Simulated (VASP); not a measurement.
Set up this calculation in VASP 6.6.1, as the native input.

| Property | Result |
| --- | --- |
| Task | single point |
| Functional | PBE |
| Dispersion | D3(BJ) |
| Potentials or basis | VASP PAW PBE potentials, release 64 (H, Br) |
| Cutoff | 520 eV |
| k mesh | 1 × 1 × 1 |
| Occupations | gaussian, width 0.01 eV |
| Spin | no spin polarisation |
| Dipole correction | no |
| Further INCAR settings | ALGO = Normal; EDIFF = 1e-06; NBANDS = 11 |

The structure of HBr lies in POSCAR:

```
HBr
1.0
   10.0000000000      0.0000000000      0.0000000000
    0.0000000000     10.2000000000      0.0000000000
    0.0000000000      0.0000000000      9.4000000000
H Br
1 1
Direct
    0.5504583341      0.5497284259      0.5000000000
    0.4495416659      0.4502715741      0.5000000000
```

The input as run:

INCAR

```
SYSTEM = HBr
ALGO     = Normal         ! electronic algorithm
EDIFF    = 1E-6           ! SCF threshold, eV
ENCUT    = 520            ! plane-wave cutoff, eV
GGA      = PE             ! functional
ISIF     = 2              ! what is computed and relaxed
ISMEAR   = 0              ! smearing method
IVDW     = 12             ! dispersion correction
LASPH    = .True.         ! aspherical terms in the spheres
LCHARG   = .False.        ! write CHGCAR
LREAL    = .False.        ! projectors in reciprocal space
LWAVE    = .False.        ! write WAVECAR
NBANDS   = 11             ! bands
NELM     = 60             ! most SCF steps
PREC     = Accurate       ! precision mode
SIGMA    = 0.01           ! smearing width, eV
```

KPOINTS

```
k-points
0
Gamma
  1 1 1
  0 0 0
```

Potentials or basis: VASP PAW PBE potentials, release 64 (H, Br).

Launch:

```sh
$ cat potpaw_PBE.64/H/POTCAR potpaw_PBE.64/Br/POTCAR > POTCAR
$ mpirun -np 1 vasp_gam > vasp.out
```

Results of the run:

| Item | Value |
| --- | --- |
| Largest force | 0.020 eV/Å |
| Gap between the frontier levels | 5.87 eV |
| Dispersion energy per atom | -0.005 eV |

Wall time 43 s on 1 thread of Intel(R) Xeon(R) Platinum 8488C (Sapphire Rapids), on a shared host, peak memory 0.77 GiB.
